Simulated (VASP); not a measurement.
Crystal: Fe.

```
CELL_PARAMETERS angstrom
-1.41631 1.41631 1.41631
1.41631 -1.41631 1.41631
1.41631 1.41631 -1.41631
ATOMIC_POSITIONS crystal
Fe 0.00000 0.00000 0.00000
```

| Item | Value |
| --- | --- |
| Program | VASP 6.6.1 |
| Task | relaxation of cell and atoms |
| Functional | PBE |
| Potentials or basis | VASP PAW PBE potentials, release 64 (Fe) |
| Cutoff | 600 eV |
| k mesh | 21 × 21 × 21 |
| Occupations | fermi-dirac, width 0.1 eV |
| Spin | no spin polarisation |

At the start: pressure -17.1 GPa; volume 11.36 Å³/atom.

Where does the relaxation end?

Over 7 steps the energy falls by 49.3 meV/atom and the volume is 10.51 Å³/atom (-7.5 %); space group Im-3m (No. 229, to 0.05 Å).

The path:
| step | energy change (eV) | largest force (eV/Å) | pressure (GPa) | volume (Å³) |
| --- | --- | --- | --- | --- |
| 1 | 0.0000 | 0.0000 | -17.10 | 11.36 |
| 2 | 0.0502 | 0.0000 | 34.37 | 9.48 |
| 3 | -0.0493 | 0.0000 | -0.46 | 10.53 |
| 4 | -0.0493 | 0.0000 | -0.09 | 10.51 |
| 5 | -0.0493 | 0.0000 | 0.33 | 10.49 |
| 6 | -0.0493 | 0.0000 | -0.36 | 10.52 |
| 7 | -0.0493 | 0.0000 | 0.02 | 10.51 |

Final structure:
```yaml
crystal:
  lattice:
    - [-1.37977, 1.37977, 1.37977]
    - [1.37977, -1.37977, 1.37977]
    - [1.37977, 1.37977, -1.37977]
  atoms:
    - { symbol: Fe, position: [0.00000, 0.00000, 0.00000] }
```

Caveat: the run has no spin polarisation.

Cost: the PBE cell relaxation behind this needed 2.1 min (wall time) on one MPI rank of Intel Xeon Platinum 8375C (Ice Lake). Launch command: `mpirun -np 1 vasp_std > vasp.out`. The host was shared with other jobs.
